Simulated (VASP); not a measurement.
# Ni (Fm-3m) in VASP: notebook

The runs below take Ni through single point, with LDA.

Everything below comes from runs of VASP 6.6.1. Logs are shortened: lines on timing, memory, paths and dates and some standing lists are left out, and cuts for length are marked.

## (1) The cell of the first run

It takes space group Fm-3m (No. 225, cubic). The conventional cell has a = 3.327 Å, b = 3.327 Å, c = 3.327 Å, α = 90.00°, β = 90.00°, γ = 90.00°. Within 3.1 Å of Ni (site symmetry m-3m) lie 12 Ni at 2.35 Å.

## (2) Single point, LDA (9.21 Å³/atom)

INCAR

```
ALGO = Normal
EDIFF = 1E-6
ENCUT = 600
GGA = CA
GGA_COMPAT = False
ISIF = 2
ISMEAR = -1
LASPH = True
LCHARG = True
LELF = True
LREAL = False
LVHAR = True
LWAVE = False
NBANDS = 11
NELM = 120
PREC = Accurate
SIGMA = 0.1
```

KPOINTS

```
k-points
0
Gamma
  26 26 26
```

POSCAR

```
Ni
1.0
    0.0000000000      1.6635547447      1.6635547447
    1.6635547447      0.0000000000      1.6635547447
    1.6635547447      1.6635547447      0.0000000000
Ni
1
Direct
    0.0000000000      0.0000000000      0.0000000000
```

Potentials or basis: VASP PAW LDA potentials, release 64 (Ni).

On the command line:

```bash
$ cat potpaw_LDA.64/Ni/POTCAR > POTCAR
$ mpirun -np 1 vasp_std > vasp.out
```

OUTCAR:

```text
EDIFF = 1E-6
   ENCUT = 600
   GGA = CA
   ISIF = 2
   ISMEAR = -1
   LASPH = True
   LREAL = False
   NELM = 120
   PREC = Accurate

 ion  position               nearest neighbor table
   1  0.000  0.000  0.000-

  LATTYP: Found a face centered cubic cell.
 ALAT       =     3.3271094894

  Lattice vectors:

 A1 = (   0.0000000000,   1.6635547447,   1.6635547447)
 A2 = (   1.6635547447,   0.0000000000,   1.6635547447)
 A3 = (   1.6635547447,   1.6635547447,   0.0000000000)

Analysis of symmetry for initial positions (statically):
=====================================================================
 Subroutine PRICEL returns:
 Original cell was already a primitive cell.

 Routine SETGRP: Setting up the symmetry group for a
 face centered cubic supercell.

 Subroutine GETGRP returns: Found 48 space group operations
 (whereof 48 operations were pure point group operations)
 out of a pool of 48 trial point group operations.

The static configuration has the point symmetry O_h .

Analysis of symmetry for dynamics (positions and initial velocities):
=====================================================================
 Subroutine PRICEL returns:
 Original cell was already a primitive cell.

 Routine SETGRP: Setting up the symmetry group for a
 face centered cubic supercell.

 Subroutine GETGRP returns: Found 48 space group operations
 (whereof 48 operations were pure point group operations)
 out of a pool of 48 trial point group operations.

The dynamic configuration has the point symmetry O_h .

 Subroutine INISYM returns: Found 48 space group operations
 (whereof 48 operations are pure point group operations),
 and found     1 'primitive' translations

----------------------------------------------------------------------------------------

                                     Primitive cell

  volume of cell :       9.2075

  direct lattice vectors                    reciprocal lattice vectors
     0.000000000  1.663554745  1.663554745    -0.300561194  0.300561194  0.300561194
     1.663554745  0.000000000  1.663554745     0.300561194 -0.300561194  0.300561194
     1.663554745  1.663554745  0.000000000     0.300561194  0.300561194 -0.300561194

  length of vectors
     2.352621682  2.352621682  2.352621682     0.520587258  0.520587258  0.520587258

  position of ions in fractional coordinates (direct lattice)
     0.000000000  0.000000000  0.000000000

  ion indices of the primitive-cell ions
   primitive index   ion index
                 1           1
[... 77 lines left out ...]
   NFREE  =      0    steps in history (QN), initial steepest desc. (CG)
   ISIF   =      2    stress and relaxation
   ISYM   =      2    0-nonsym 1-usesym 2-fastsym
   POTIM  = 0.5000    time-step for ionic-motion
   TEBEG  =    0.0;   TEEND  =   0.0 temperature during run
   PSTRESS=    0.0 pullay stress
   NELECT =      10.0000    total number of electrons
   NUPDOWN=      -1.0000    fix difference up-down
   EMIN   =  10.00;   EMAX   =-10.00  energy-range for DOS
   EFERMI =   0.00;   METHOD = LEGACY
   ISMEAR =    -1;   SIGMA  =   0.10  broadening in eV -4-tet -1-fermi 0-gaus
   EFERMI_NEDOS =   21; number of points for ismear=-14 and -15
   IALGO  =     38    algorithm
   IMIX   =      4    mixing-type and parameters
     AMIX     =   0.40;   BMIX     =  1.00
     AMIX_MAG =   1.60;   BMIX_MAG =  1.00
  volume/ion in A,a.u.               =       9.21        62.14
  Fermi-wavevector in a.u.,A,eV,Ry     =   1.682782  3.179996 38.528348  2.831754
  Thomas-Fermi vector in A             =   2.766099
   LORBIT       =      0    0 simple, 1 ext, 2 COOP (PROOUT), +10 PAW based schemes
   GGA     = CA    functional components
   LHFCALC =     F    Hartree Fock is set to
   AEXX    =    0.0000 exact exchange contribution
   IVDW    =     0    specifies the selected vdW correction
   LEPSILON=     F    determine dielectric tensor
   LRPA    =     F    only Hartree local field effects (RPA)
 non-spin polarized calculation
  energy-cutoff  :      600.00
  volume of cell :        9.21
 maximum number of plane-waves:       331
   NGX =  9   NGY =  9   NGZ =  9

 number of electron      10.0000004 magnetization

 Free energy of the ion-electron system (eV)
  ---------------------------------------------------
  ext. energy  EPLUGINS =         0.00000000
  ---------------------------------------------------
  free energy    TOTEN  =        -6.53103172 eV

  energy without entropy =       -6.45410493  energy(sigma->0) =       -6.49256833

 E-fermi :  11.5321     XC(G=0): -14.6305

 val. band max:       11.5304344534   @ k =  -0.4231   0.3846   0.1154
 cond. band min:      11.5323075097   @ k =  -0.3846   0.3846   0.0769
 fundamental gap:      0.0018730563
 Fermi energy:        11.5320930631

 k-point     1 :       0.0000    0.0000    0.0000
  band No.  band energies     occupation
      1       1.4543      2.00000
      2       9.1137      2.00000
      3       9.1137      2.00000
      4       9.1137      2.00000
      5      10.5599      1.99988
      6      10.5599      1.99988
      7      36.7800      0.00000
      8      41.9195      0.00000
      9      41.9195      0.00000
     10      41.9195      0.00000
     11      45.6932      0.00000
[... 309 lines left out ...]
 k-point    24 :       0.3846    0.0385    0.0000
  band No.  band energies     occupation
      1       5.6763      2.00000
      2       9.1411      2.00000
      3       9.2166      2.00000
      4       9.3455      2.00000
      5      11.2500      1.88759
      6      11.2907      1.83572
      7      22.1651      0.00000
      8      35.6007      0.00000
      9      38.1952      0.00000
     10      40.2368      0.00000
     11      42.7962      0.00000

 [... further k-points ...]

------------------------ aborting loop because EDIFF is reached ----------------------------------------

  FORCE on cell =-STRESS in cart. coord.  units (eV):
  Direction    XX          YY          ZZ          XY          YZ          ZX
  --------------------------------------------------------------------------------------
  -------------------------------------------------------------------------------------
  Total        1.4799362      1.4799362      1.4799362      0.0000000      0.0000000      0.0000000
  in kB      257.5207890    257.5207890    257.5207890      0.0000000      0.0000000      0.0000000
  external PRESSURE =     257.5207890 kB  Pullay stress =       0.0000000 kB

 VOLUME and BASIS-vectors are now :
 -----------------------------------------------------------------------------
  energy-cutoff  :      600.00
  volume of cell :        9.21
      direct lattice vectors                 reciprocal lattice vectors
     0.000000000  1.663554745  1.663554745    -0.300561194  0.300561194  0.300561194
     1.663554745  0.000000000  1.663554745     0.300561194 -0.300561194  0.300561194
     1.663554745  1.663554745  0.000000000     0.300561194  0.300561194 -0.300561194

 POSITION                                       TOTAL-FORCE (eV/Angst)
 -----------------------------------------------------------------------------------
      0.00000      0.00000      0.00000         0.000000      0.000000      0.000000
 -----------------------------------------------------------------------------------
    total drift:                                0.000000      0.000000      0.000000

  FREE ENERGIE OF THE ION-ELECTRON SYSTEM (eV)
  ---------------------------------------------------
  free  energy   TOTEN  =        -6.5310317196 eV

  energy  without entropy=       -6.4541049314  energy(sigma->0) =       -6.49256833
```

OSZICAR:

```text
N       E                     dE             d eps       ncg     rms          rms(c)
DAV:   1     0.312434813136E+02    0.31243E+02   -0.54158E+03 11635   0.146E+03
DAV:   2    -0.652028298279E+01   -0.37764E+02   -0.35723E+02 11690   0.191E+02
DAV:   3    -0.763032063016E+01   -0.11100E+01   -0.10957E+01 12550   0.368E+01
DAV:   4    -0.763959203441E+01   -0.92714E-02   -0.92676E-02 12566   0.307E+00
DAV:   5    -0.763976994001E+01   -0.17791E-03   -0.17790E-03 12901   0.403E-01    0.121E+01
DAV:   6    -0.677583328073E+01    0.86394E+00   -0.12310E+01 13921   0.528E+01    0.506E+00
DAV:   7    -0.655970021625E+01    0.21613E+00   -0.16690E+00 13675   0.186E+01    0.250E+00
DAV:   8    -0.653289038139E+01    0.26810E-01   -0.32543E-02 16546   0.174E+00    0.559E-01
DAV:   9    -0.653102597593E+01    0.18644E-02   -0.11804E-03 15767   0.272E-01    0.410E-02
DAV:  10    -0.653102972922E+01   -0.37533E-05   -0.38901E-05 16663   0.479E-02    0.276E-02
DAV:  11    -0.653103172336E+01   -0.19941E-05   -0.81171E-07  8580   0.141E-02    0.265E-03
DAV:  12    -0.653103171961E+01    0.37442E-08   -0.79141E-08  6263   0.252E-03
   1 F= -.65310317E+01 E0= -.64925683E+01  d E =-.769268E-01
```

It took 84 s on 1 thread of Intel Xeon 8481C, shared host; peak memory 0.17 GiB.

What came out:

```
Free energy            : -6.5310 eV
Pressure               : 25.8 GPa
Band gap on the k mesh : zero (bands 5 and 6 overlap by 1.24 eV)
```

Caveat: the cell stands under pressure; the run has no spin polarisation.

## (3) Single point, LDA (10.81 Å³/atom)

This run uses another cell than the first one, of 10.81 Å³/atom.

INCAR

```
  PREC = Accurate
  ENCUT = 600
  EDIFF = 1E-6
  ISMEAR = -1
  SIGMA = 0.1
  LREAL = F
  LASPH = T
  NELM = 120
  ALGO = Normal
  ISIF = 2
  LWAVE = F
  LCHARG = F
  GGA = CA
  NBANDS = 11
  GGA_COMPAT = F
```

KPOINTS

```
regular mesh
0
Gamma
  26 26 26
```

POSCAR

```
Ni
1.0
    0.0000000000      1.7548866630      1.7548866630
    1.7548866630      0.0000000000      1.7548866630
    1.7548866630      1.7548866630      0.0000000000
Ni
1
Direct
    0.0000000000      0.0000000000      0.0000000000
```

Potentials or basis: VASP PAW LDA potentials, release 64 (Ni).

On the command line:

```bash
$ cat potpaw_LDA.64/Ni/POTCAR > POTCAR
$ mpirun -np 1 vasp_std > vasp.out
```

Wall time 61 s (1 thread of Intel Xeon 8481C, shared host); peak memory 0.18 GiB.

Results (log left out):

```
Free energy            : -6.5471 eV
Pressure               : -16.2 GPa
Band gap on the k mesh : zero (bands 5 and 6 overlap by 0.96 eV)
```

Levels at points of the mesh, in eV from the Fermi level:
```tsv
k point	band 3	band 4	band 5	band 6	band 7	band 8
(0.00, 0.00, 0.00)	-1.91	-1.91	-0.78	-0.78	23.96	27.79
(0.50, 0.00, 0.00)	-1.95	-0.13	-0.04	-0.04	6.09	22.47
(0.50, 0.50, 0.00)	-0.04	0.14	0.14	2.61	9.60	14.99
```

Caveat: the cell stands under tension; the run has no spin polarisation.

## (4) Single point, LDA

This run uses another cell than the first one, of 10.01 Å³/atom.

INCAR

```
SYSTEM = Ni
ALGO     = Normal         ! electronic algorithm
EDIFF    = 1E-6           ! SCF threshold, eV
ENCUT    = 600            ! plane-wave cutoff, eV
GGA_COMPAT= .False.      
ISIF     = 2              ! what is computed and relaxed
ISMEAR   = 0              ! smearing method
LASPH    = .True.         ! aspherical terms in the spheres
LCHARG   = .True.         ! write CHGCAR
LELF     = .True.         ! ELF
LREAL    = .False.        ! projectors in reciprocal space
LVHAR    = .True.       
LWAVE    = .False.        ! write WAVECAR
NBANDS   = 11             ! bands
NELM     = 120            ! most SCF steps
PREC     = Accurate       ! precision mode
SIGMA    = 0.03           ! smearing width, eV
```

KPOINTS

```
k-points
0
Gamma
  16 16 16
  0 0 0
```

POSCAR

```
Ni
1.0
    0.0000000000      1.7104399105      1.7104399105
    1.7104399105      0.0000000000      1.7104399105
    1.7104399105      1.7104399105      0.0000000000
Ni
1
Direct
    0.0000000000      0.0000000000      0.0000000000
```

On the command line:

```bash
$ cat potpaw_LDA.64/Ni/POTCAR > POTCAR
$ mpirun -np 1 vasp_std > vasp.out
```

It took 20 s on 1 thread of Intel Xeon 8481C, shared host; peak memory 0.13 GiB.

Results (log left out):

```yaml
Free_energy: -6.5383 eV
Pressure: -0.8 GPa
Band_gap_on_the_k_mesh: zero (bands 5 and 6 overlap by 1.08 eV)
```

Levels at points of the mesh, in eV from the Fermi level:
| k point | band 3 | band 4 | band 5 | band 6 | band 7 | band 8 |
| --- | --- | --- | --- | --- | --- | --- |
| (0.00, 0.00, 0.00) | -2.12 | -2.12 | -0.83 | -0.83 | 24.61 | 29.06 |
| (0.50, 0.00, 0.00) | -2.16 | -0.26 | -0.01 | -0.01 | 6.68 | 23.08 |
| (0.50, 0.50, 0.00) | -0.01 | 0.19 | 0.19 | 2.67 | 10.34 | 15.74 |

Caveat: the run has no spin polarisation. Spin polarisation is off, so any magnetic state and its effect on volume and gap are missing.

## (5) Single point, LDA (11.21 Å³/atom)

This run uses another cell than the first one, of 11.21 Å³/atom.

INCAR

```
SYSTEM = Ni
PREC = Accurate
ENCUT = 600
EDIFF = 1E-6
ISMEAR = -1
SIGMA = 0.1
LREAL = .FALSE.
LASPH = .TRUE.
NELM = 120
ALGO = Normal
ISIF = 2
LWAVE = .FALSE.
LCHARG = .TRUE.
GGA = CA
LELF = .TRUE.
LVHAR = .TRUE.
NBANDS = 11
GGA_COMPAT = .FALSE.
```

KPOINTS

```
Automatic mesh
0
G
  26 26 26
  0 0 0
```

POSCAR

```
Ni
1.0
    0.0000000000      1.7762898292      1.7762898292
    1.7762898292      0.0000000000      1.7762898292
    1.7762898292      1.7762898292      0.0000000000
Ni
1
Direct
    0.0000000000      0.0000000000      0.0000000000
```

On the command line:

```bash
$ cat potpaw_LDA.64/Ni/POTCAR > POTCAR
$ mpirun -np 1 vasp_std > vasp.out
```

Run time: 55 s. Hardware: 1 thread of Intel Xeon 8481C, shared host; peak memory 0.18 GiB.

The run converged. Its results:

| Item | Value |
| --- | --- |
| Free energy | -6.4996 eV |
| Pressure | -21.8 GPa |
| Band gap on the k mesh | zero (bands 5 and 6 overlap by 0.91 eV) |

Levels at points of the mesh, in eV from the Fermi level:
| k point | band 3 | band 4 | band 5 | band 6 | band 7 | band 8 |
| --- | --- | --- | --- | --- | --- | --- |
| (0.00, 0.00, 0.00) | -1.82 | -1.82 | -0.74 | -0.74 | 23.65 | 27.20 |
| (0.50, 0.00, 0.00) | -1.85 | -0.05 | -0.04 | -0.04 | 5.83 | 22.18 |
| (0.50, 0.50, 0.00) | -0.04 | 0.13 | 0.13 | 2.59 | 9.28 | 14.66 |

Caveat: the cell stands under tension; the run has no spin polarisation. Spin polarisation is off, so any magnetic state and its effect on volume and gap are missing.

## (6) The runs side by side

```csv
cell,k mesh,smearing,gap on the mesh (eV),pressure (GPa)
"a = 2.353 Å, angles 60.0°, 1 atom",26 × 26 × 26,fermi-dirac 0.1 eV,none,25.8
"a = 2.482 Å, angles 60.0°, 1 atom",26 × 26 × 26,fermi-dirac 0.1 eV,none,-16.2
"a = 2.419 Å, angles 60.0°, 1 atom",16 × 16 × 16,gaussian 0.03 eV,none,-0.8
"a = 2.512 Å, angles 60.0°, 1 atom",26 × 26 × 26,fermi-dirac 0.1 eV,none,-21.8
```

Alike in all rows: task single point; level LDA; potentials or basis VASP PAW LDA potentials, release 64 (Ni); no spin polarisation; cutoff (eV) 600.

Caveats: the run has no spin polarisation; the cell stands under tension (at least some runs); the cell stands under pressure (at least some runs).

Absolute energies hang on the potentials; compare differences alone.
